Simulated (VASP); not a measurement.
# SiC (P6_3mc) in VASP: notebook

Runs on SiC. Level: PBE. Tasks: single point, relaxation of cell and atoms.

Everything below comes from runs of VASP 6.6.1. Logs are shortened: lines on timing, memory, paths and dates and some standing lists are left out, and cuts for length are marked.

**1. The cell of the first run**

Symmetry: P6_3mc, No. 186, hexagonal system. Conventional cell: a = 3.092 Å, b = 3.092 Å, c = 5.074 Å, α = 90.00°, β = 90.00°, γ = 120.00°. Si (site symmetry 3m) has 4 C at 1.89 to 1.91 Å within 2.5 Å. Within 2.5 Å of C (site symmetry 3m) lie 4 Si at 1.89 to 1.91 Å.

**2. Single point, PBE**

Contents of INCAR:

```
SYSTEM = SiC
  PREC = Accurate
  ENCUT = 520
  EDIFF = 1E-7
  ISMEAR = 0
  SIGMA = 0.01
  LREAL = .False.
  LASPH = .True.
  NELM = 60
  ALGO = Normal
  ISIF = 2
  LWAVE = .False.
  LCHARG = .False.
  GGA = PE
  NBANDS = 16
```

Contents of KPOINTS:

```
Automatic mesh
0
Gamma
  10 10 6
  0 0 0
```

Contents of POSCAR:

```
SiC
1.0
    3.0918575593      0.0000000000      0.0000000000
   -1.5459287796      2.6776271912      0.0000000000
    0.0000000000      0.0000000000      5.0741594280
Si C
2 2
Direct
    0.3333333333      0.6666666667      0.0045860220
    0.6666666667      0.3333333333      0.5045860220
    0.3333333333      0.6666666667      0.3804139780
    0.6666666667      0.3333333333      0.8804139780
```

Potentials or basis: VASP PAW PBE potentials, release 64 (Si, C).

On the command line:

```console
cat potpaw_PBE.64/Si/POTCAR potpaw_PBE.64/C/POTCAR > POTCAR
mpirun -np 1 vasp_std > vasp.out
```

OUTCAR:

```text
SYSTEM = SiC
   PREC = Accurate
   ENCUT = 520
   EDIFF = 1E-7
   ISMEAR = 0
   LREAL = .False.
   LASPH = .True.
   NELM = 60
   ISIF = 2
   GGA = PE

 ion  position               nearest neighbor table
   1  0.333  0.667  0.005-   4 1.89   4 1.89   4 1.89   3 1.91   2 3.10   2 3.10   2 3.10   2 3.10
                             2 3.10   2 3.10
   2  0.667  0.333  0.505-   3 1.89   3 1.89   3 1.89   4 1.91   1 3.10   1 3.10   1 3.10   1 3.10
                             1 3.10   1 3.10
   3  0.333  0.667  0.380-   2 1.89   2 1.89   2 1.89   1 1.91
   4  0.667  0.333  0.880-   1 1.89   1 1.89   1 1.89   2 1.91

  LATTYP: Found a hexagonal cell.
 ALAT       =     3.0918575593
 C/A-ratio  =     1.6411362201

  Lattice vectors:

 A1 = (   3.0918575593,   0.0000000000,   0.0000000000)
 A2 = (  -1.5459287796,   2.6776271912,   0.0000000000)
 A3 = (   0.0000000000,   0.0000000000,   5.0741594280)

Analysis of symmetry for initial positions (statically):
=====================================================================
 Subroutine PRICEL returns:
 Original cell was already a primitive cell.

 Routine SETGRP: Setting up the symmetry group for a
 hexagonal supercell.

 Subroutine GETGRP returns: Found 12 space group operations
 (whereof  6 operations were pure point group operations)
 out of a pool of 24 trial point group operations.

The static configuration has the point symmetry C_3v.
 The point group associated with its full space group is C_6v.

Analysis of symmetry for dynamics (positions and initial velocities):
=====================================================================
 Subroutine PRICEL returns:
 Original cell was already a primitive cell.

 Routine SETGRP: Setting up the symmetry group for a
 hexagonal supercell.

 Subroutine GETGRP returns: Found 12 space group operations
 (whereof  6 operations were pure point group operations)
 out of a pool of 24 trial point group operations.

The dynamic configuration has the point symmetry C_3v.
 The point group associated with its full space group is C_6v.

 Subroutine INISYM returns: Found 12 space group operations
 (whereof  6 operations are pure point group operations),
 and found     1 'primitive' translations

----------------------------------------------------------------------------------------

                                     Primitive cell

  volume of cell :      42.0082

  direct lattice vectors                    reciprocal lattice vectors
     3.091857559  0.000000000  0.000000000     0.323430165  0.186732493  0.000000000
    -1.545928780  2.677627191  0.000000000     0.000000000  0.373464985  0.000000000
     0.000000000  0.000000000  5.074159428     0.000000000  0.000000000  0.197076977

  length of vectors
     3.091857559  3.091857559  5.074159428     0.373464985  0.373464985  0.197076977

  position of ions in fractional coordinates (direct lattice)
     0.333333333  0.666666667  0.004586022
     0.666666667  0.333333333  0.504586022
     0.333333333  0.666666667  0.380413978
     0.666666667  0.333333333  0.880413978

  ion indices of the primitive-cell ions
   primitive index   ion index
                 1           1
                 2           2
                 3           3
                 4           4

----------------------------------------------------------------------------------------

 KPOINTS: Automatic mesh

Automatic generation of k-mesh.
 Grid dimensions read from file:
 generate k-points for:   10   10    6

 Generating k-lattice:

  Cartesian coordinates                     Fractional coordinates (reciprocal lattice)
     0.032343016  0.018673249  0.000000000     0.100000000  0.000000000  0.000000000
     0.000000000  0.037346499  0.000000000     0.000000000  0.100000000  0.000000000
     0.000000000  0.000000000  0.032846163     0.000000000  0.000000000  0.166666667

  Length of vectors
     0.037346499  0.037346499  0.032846163

  Shift w.r.t. Gamma in fractional coordinates (k-lattice)
     0.000000000  0.000000000  0.000000000

 Subroutine IBZKPT returns following result:
 ===========================================

 Found     56 irreducible k-points:

 Following reciprocal coordinates:
            Coordinates               Weight
  0.000000  0.000000  0.000000      1.000000
  0.100000 -0.000000  0.000000      6.000000
  0.200000 -0.000000  0.000000      6.000000
  0.300000  0.000000  0.000000      6.000000
  0.400000  0.000000  0.000000      6.000000
  0.500000  0.000000  0.000000      3.000000
[... 16 lines left out ...]
  0.300000  0.100000  0.166667     24.000000
  0.400000  0.100000  0.166667     24.000000
 [... further k-points ...]
   k-points           NKPTS =     56   k-points in BZ     NKDIM =     56   number of bands    NBANDS=     16
   number of dos      NEDOS =    301   number of ions     NIONS =      4
   total plane-waves  NPLWV =  23040
   dimension x,y,z NGX =    24 NGY =   24 NGZ =   40
   dimension x,y,z NGXF=    48 NGYF=   48 NGZF=   80
   ions per type =               2   2
   NGX,Y,Z   is equivalent  to a cutoff of  12.90, 12.90, 13.11 a.u.
   NGXF,Y,Z  is equivalent  to a cutoff of  25.81, 25.81, 26.21 a.u.
 SYSTEM =  SiC
   PREC   = accura    normal or accurate (medium, high low for compatibility)
   ISTART =      0    job   : 0-new  1-cont  2-samecut
   ICHARG =      2    charge: 1-file 2-atom 10-const
   ISPIN  =      1    spin polarized calculation?
   LNONCOLLINEAR =      F non collinear calculations
   LSORBIT =      F    spin-orbit coupling
   LASPH  =      T    aspherical Exc in radial PAW
   ENCUT  =  520.0 eV  38.22 Ry    6.18 a.u.   5.75  5.75  9.43*2*pi/ulx,y,z
   NELM   =     60;   NELMIN=  2; NELMDL= -5     # of ELM steps
   EDIFF  = 0.1E-06   stopping-criterion for ELM
   LREAL  =      F    real-space projection
   EDIFFG = 0.1E-05   stopping-criterion for IOM
   NSW    =      0    number of steps for IOM
   IBRION =     -1    ionic relax: 0-MD 1-quasi-New 2-CG
   NFREE  =      0    steps in history (QN), initial steepest desc. (CG)
   ISIF   =      2    stress and relaxation
   ISYM   =      2    0-nonsym 1-usesym 2-fastsym
   POTIM  = 0.5000    time-step for ionic-motion
   TEBEG  =    0.0;   TEEND  =   0.0 temperature during run
   PSTRESS=    0.0 pullay stress
   NELECT =      16.0000    total number of electrons
   NUPDOWN=      -1.0000    fix difference up-down
   EMIN   =  10.00;   EMAX   =-10.00  energy-range for DOS
   EFERMI =   0.00;   METHOD = LEGACY
   ISMEAR =     0;   SIGMA  =   0.01  broadening in eV -4-tet -1-fermi 0-gaus
   EFERMI_NEDOS =   21; number of points for ismear=-14 and -15
   IALGO  =     38    algorithm
   IMIX   =      4    mixing-type and parameters
     AMIX     =   0.40;   BMIX     =  1.00
     AMIX_MAG =   1.60;   BMIX_MAG =  1.00
  volume/ion in A,a.u.               =      10.50        70.87
  Fermi-wavevector in a.u.,A,eV,Ry     =   1.186689  2.242517 19.160144  1.408231
  Thomas-Fermi vector in A             =   2.322856
   LORBIT       =      0    0 simple, 1 ext, 2 COOP (PROOUT), +10 PAW based schemes
   GGA     = PE    functional components
   LHFCALC =     F    Hartree Fock is set to
   AEXX    =    0.0000 exact exchange contribution
   IVDW    =     0    specifies the selected vdW correction
   LEPSILON=     F    determine dielectric tensor
   LRPA    =     F    only Hartree local field effects (RPA)
 non-spin polarized calculation
 Gauss-broadening in eV      SIGMA  =   0.01
  energy-cutoff  :      520.00
  volume of cell :       42.01
 maximum number of plane-waves:      1170
 NGX is ok and might be reduce to    24
   NGX = 11   NGY = 11   NGZ = 19

 number of electron      16.0000000 magnetization

 Free energy of the ion-electron system (eV)
  ---------------------------------------------------
  ext. energy  EPLUGINS =         0.00000000
  ---------------------------------------------------
  free energy    TOTEN  =       -30.11014239 eV

  energy without entropy =      -30.11014239  energy(sigma->0) =      -30.11014239

 E-fermi :   8.1547     XC(G=0): -11.2829

 val. band max:        8.0849830363   @ k =   0.0000   0.0000   0.0000
 cond. band min:      10.5403581650   @ k =   0.3000   0.3000   0.0000
 fundamental gap:      2.4553751287
 Fermi energy:         8.1546889856

 k-point     1 :       0.0000    0.0000    0.0000
  band No.  band energies     occupation
      1      -7.3611      2.00000
      2      -3.8516      2.00000
      3      -0.5241      2.00000
      4       6.7756      2.00000
      5       6.7756      2.00000
      6       7.9745      2.00000
[... 8 lines left out ...]
     15      16.9333      0.00000
     16      19.2996      0.00000

 k-point     2 :       0.1000   -0.0000    0.0000
  band No.  band energies     occupation
      1      -7.1898      2.00000
      2      -3.7057      2.00000
      3      -0.3674      2.00000
      4       5.8367      2.00000
      5       6.4865      2.00000
      6       7.4370      2.00000
[... 8 lines left out ...]
     15      17.3546      0.00000
     16      18.1933      0.00000

 k-point     3 :       0.2000   -0.0000    0.0000
  band No.  band energies     occupation
      1      -6.6828      2.00000
      2      -3.2877      2.00000
      3       0.0802      2.00000
      4       3.9692      2.00000
      5       5.8883      2.00000
      6       5.9713      2.00000
[... 8 lines left out ...]
     15      17.6841      0.00000
     16      18.2066      0.00000

 k-point     4 :       0.3000    0.0000    0.0000
  band No.  band energies     occupation
      1      -5.8668      2.00000
      2      -2.6953      2.00000
      3       0.6456      2.00000
      4       2.2339      2.00000
      5       4.2815      2.00000
      6       5.3162      2.00000
[... 8 lines left out ...]
     15      18.5096      0.00000
     16      19.6005      0.00000

 k-point     5 :       0.4000    0.0000    0.0000
  band No.  band energies     occupation
      1      -4.8297      2.00000
      2      -2.3407      2.00000
      3       0.3784      2.00000
      4       2.1289      2.00000
      5       2.7421      2.00000
      6       4.9308      2.00000
[... 8 lines left out ...]
     15      19.0840      0.00000
     16      20.1544      0.00000

 k-point     6 :       0.5000    0.0000    0.0000
  band No.  band energies     occupation
      1      -4.0899      2.00000
      2      -2.6338      2.00000
      3       0.3612      2.00000
      4       1.8320      2.00000
      5       2.7099      2.00000
      6       4.7966      2.00000
[... 8 lines left out ...]
     15      18.2958      0.00000
     16      20.4997      0.00000
[... 267 lines left out ...]
 k-point    21 :       0.1000    0.1000    0.1667
  band No.  band energies     occupation
      1      -6.7180      2.00000
      2      -3.9295      2.00000
      3       0.6338      2.00000
      4       4.7748      2.00000
      5       5.6710      2.00000
      6       6.3469      2.00000
[... 8 lines left out ...]
     15      17.7904      0.00000
     16      18.3858      0.00000

 k-point    22 :       0.2000    0.1000    0.1667
  band No.  band energies     occupation
      1      -6.0572      2.00000
      2      -3.3710      2.00000
      3       1.0302      2.00000
      4       3.2404      2.00000
      5       4.4292      2.00000
      6       5.3181      2.00000
[... 8 lines left out ...]
     15      18.1609      0.00000
     16      18.8264      0.00000

 k-point    23 :       0.3000    0.1000    0.1667
  band No.  band energies     occupation
      1      -5.1226      2.00000
      2      -2.7110      2.00000
      3       0.7125      2.00000
      4       2.6096      2.00000
      5       3.0716      2.00000
      6       4.5453      2.00000
[... 8 lines left out ...]
     15      18.8658      0.00000
     16      19.6904      0.00000

 k-point    24 :       0.4000    0.1000    0.1667
  band No.  band energies     occupation
      1      -4.1092      2.00000
      2      -2.5225      2.00000
      3       0.1232      2.00000
      4       1.6816      2.00000
      5       3.2406      2.00000
      6       4.2958      2.00000
[... 8 lines left out ...]
     15      19.3930      0.00000
     16      20.7489      0.00000

 [... further k-points ...]
[... 5 lines left out ...]
  --------------------------------------------------------------------------------------
  -------------------------------------------------------------------------------------
  Total       -0.0090161     -0.0090161     -0.0049953     -0.0000000      0.0000000      0.0000000
  in kB       -0.3438702     -0.3438702     -0.1905209     -0.0000000      0.0000000      0.0000000
  external PRESSURE =      -0.2927537 kB  Pullay stress =       0.0000000 kB

 VOLUME and BASIS-vectors are now :
 -----------------------------------------------------------------------------
  energy-cutoff  :      520.00
  volume of cell :       42.01
      direct lattice vectors                 reciprocal lattice vectors
     3.091857559  0.000000000  0.000000000     0.323430165  0.186732493  0.000000000
    -1.545928780  2.677627191  0.000000000     0.000000000  0.373464985  0.000000000
     0.000000000  0.000000000  5.074159428     0.000000000  0.000000000  0.197076977

 POSITION                                       TOTAL-FORCE (eV/Angst)
 -----------------------------------------------------------------------------------
     -0.00000      1.78508      0.02327         0.000000     -0.000000     -0.000825
      1.54593      0.89254      2.56035        -0.000000     -0.000000     -0.000825
     -0.00000      1.78508      1.93028        -0.000000      0.000000      0.000825
      1.54593      0.89254      4.46736         0.000000     -0.000000      0.000825
 -----------------------------------------------------------------------------------
    total drift:                               -0.000000      0.000000     -0.000084

  FREE ENERGIE OF THE ION-ELECTRON SYSTEM (eV)
  ---------------------------------------------------
  free  energy   TOTEN  =       -30.1101423902 eV

  energy  without entropy=      -30.1101423902  energy(sigma->0) =      -30.11014239
```

Run time: 23 s. Hardware: 1 thread of Intel Xeon 6975P-C, shared host; peak memory 0.17 GiB.

Results:

```yaml
Free_energy: -30.1101 eV
Pressure: 0.0 GPa
Band_gap_on_the_k_mesh: 2.46 eV, indirect (least direct gap 3.94 eV)
```

Levels at points of the mesh, in eV from the valence-band top:
| k point | band 6 | band 7 | band 8 | band 9 | band 10 | band 11 |
| --- | --- | --- | --- | --- | --- | --- |
| (0.00, 0.00, 0.00) | -0.11 | 0.00 | 0.00 | 4.67 | 6.05 | 6.57 |
| (0.50, 0.00, 0.00) | -3.29 | -3.24 | -1.19 | 2.75 | 4.21 | 6.76 |
| (0.00, 0.00, 0.50) | -0.71 | -0.71 | -0.71 | 5.76 | 5.76 | 7.27 |
| (0.50, 0.00, 0.50) | -2.42 | -2.31 | -2.31 | 3.25 | 3.25 | 5.19 |

A k mesh can miss the band edges. PBE gaps usually lie below the measured ones, often by a third to a half.

**3. Relaxation of cell and atoms, PBE**

This run uses another cell than the first one, of 10.34 Å³/atom, 0.985 times its volume.

Contents of INCAR:

```
SYSTEM = SiC
PREC     = Accurate       ! precision mode
ENCUT    = 600            ! plane-wave cutoff, eV
EDIFF    = 1E-7           ! SCF threshold, eV
ISMEAR   = 0              ! smearing method
SIGMA    = 0.01           ! smearing width, eV
LREAL    = .FALSE.        ! projectors in reciprocal space
LASPH    = .TRUE.         ! aspherical terms in the spheres
NELM     = 100            ! most SCF steps
ALGO     = Normal         ! electronic algorithm
ISIF     = 3              ! what is computed and relaxed
LWAVE    = .FALSE.        ! write WAVECAR
LCHARG   = .FALSE.        ! write CHGCAR
GGA      = PE             ! functional
IBRION   = 2              ! ionic algorithm
NSW      = 80             ! ionic steps
EDIFFG   = -0.001         ! ionic threshold
```

Contents of KPOINTS:

```
regular mesh
0
G
  10 10 6
  0 0 0
```

Contents of POSCAR:

```
SiC
1.0
    3.0760000000      0.0000000000      0.0000000000
   -1.5380000000      2.6638941420      0.0000000000
    0.0000000000      0.0000000000      5.0480000000
Si C
2 2
Direct
    0.3333333333      0.6666666667      0.0000000000
    0.6666666667      0.3333333333      0.5000000000
    0.3333333333      0.6666666667      0.3850000000
    0.6666666667      0.3333333333      0.8850000000
```

Potentials or basis: VASP PAW PBE potentials, release 64 (Si, C).

On the command line:

```console
cat potpaw_PBE.64/Si/POTCAR potpaw_PBE.64/C/POTCAR > POTCAR
mpirun -np 1 vasp_std > vasp.out
```

Run time: 1.8 min. Hardware: 1 thread of Intel Xeon 6975P-C, shared host; peak memory 0.19 GiB.

The run converged. Its results:

```yaml
Free_energy: -30.1123 eV
Relaxed_volume: 10.49 Å³/atom
Relaxed_cell: a = 3.091 Å, b = 3.091 Å, c = 5.073 Å, α = 90.00°, β = 90.00°, γ = 120.00°
Space_group_after_relaxing_to_0.05_Å: P6_3mc (No. 186)
Energy_gained_by_relaxing: 10.6 meV/atom
Ionic_steps: 7
Pressure_after_relaxing: 0.0 GPa
Band_gap_on_the_k_mesh: 2.46 eV, indirect (least direct gap 3.94 eV)
```

Step by step:
| step | energy change (eV) | largest force (eV/Å) | pressure (GPa) | volume (Å³) |
| --- | --- | --- | --- | --- |
| 1 | 0.0000 | 0.7524 | 3.50 | 41.36 |
| 2 | -0.0031 | 0.6269 | -3.42 | 42.73 |
| 3 | -0.0391 | 0.0837 | -0.45 | 42.06 |
| 4 | -0.0422 | 0.0253 | 0.06 | 41.97 |
| 5 | -0.0422 | 0.0122 | 0.00 | 41.98 |
| 6 | -0.0422 | 0.0112 | 0.00 | 41.98 |
| 7 | -0.0422 | 0.0003 | 0.00 | 41.98 |

Final structure:
```
CELL_PARAMETERS angstrom
3.09108 0.00000 0.00000
-1.54554 2.67695 0.00000
0.00000 0.00000 5.07298
ATOMIC_POSITIONS crystal
Si 0.33333 0.66667 0.00458
Si 0.66667 0.33333 0.50458
C 0.33333 0.66667 0.38042
C 0.66667 0.33333 0.88042
```

Levels at points of the mesh, in eV from the valence-band top:
| k point | band 6 | band 7 | band 8 | band 9 | band 10 | band 11 |
| --- | --- | --- | --- | --- | --- | --- |
| (0.00, 0.00, 0.00) | -0.11 | 0.00 | 0.00 | 4.68 | 6.05 | 6.58 |
| (0.50, 0.00, 0.00) | -3.29 | -3.24 | -1.19 | 2.75 | 4.21 | 6.77 |
| (0.00, 0.00, 0.50) | -0.71 | -0.71 | -0.71 | 5.77 | 5.77 | 7.27 |
| (0.50, 0.00, 0.50) | -2.42 | -2.31 | -2.31 | 3.25 | 3.25 | 5.19 |

A k mesh can miss the band edges. PBE usually gives volumes a little too large and moduli too small.
